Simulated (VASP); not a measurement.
Here is a VASP 6.6.1 calculation.

INCAR

```
SYSTEM = GaN
PREC = Accurate
ENCUT = 520
EDIFF = 1E-6
ISMEAR = 0
SIGMA = 0.05
LREAL = .False.
LASPH = .True.
NELM = 80
ALGO = Normal
ISIF = 2
LWAVE = .False.
LCHARG = .True.
GGA = PE
LELF = .True.
LVHAR = .True.
NBANDS = 16
```

KPOINTS

```
Automatic mesh
0
Gamma
  10 10 10
  0 0 0
```

File POSCAR:

```
GaN
1.0
    0.0000000000      2.2535006075      2.2535006075
    2.2535006075      0.0000000000      2.2535006075
    2.2535006075      2.2535006075      0.0000000000
Ga N
1 1
Direct
    0.0000000000      0.0000000000      0.0000000000
    0.7500000000      0.7500000000      0.8206008355
```

Potentials or basis: VASP PAW PBE potentials, release 64 (Ga_d, N).

Run with:

```sh
$ cat potpaw_PBE.64/Ga_d/POTCAR potpaw_PBE.64/N/POTCAR > POTCAR
$ mpirun -np 1 vasp_std > vasp.out
```

(1) What does it give for the largest force?

(2) What does it give for the band gap on the k mesh?

(3) Predict the pressure.

Answers

(1) 3.295 eV/Å.

(2) 1.44 eV, direct.

(3) 10.1 GPa.

Caveat: the cell differs from its parent crystal (all N atoms moved +0.225 Å, as atom 2 along Cartesian [1 1 0]); forces of over 1 eV/Å act on the atoms, so gaps and moduli don't describe the material at rest.

Run time: the PBE single point behind this (2 atoms in its input) took 52 s of wall time on one MPI rank of AMD EPYC 9R45 (Zen 5). The host was shared, so the time is rough.
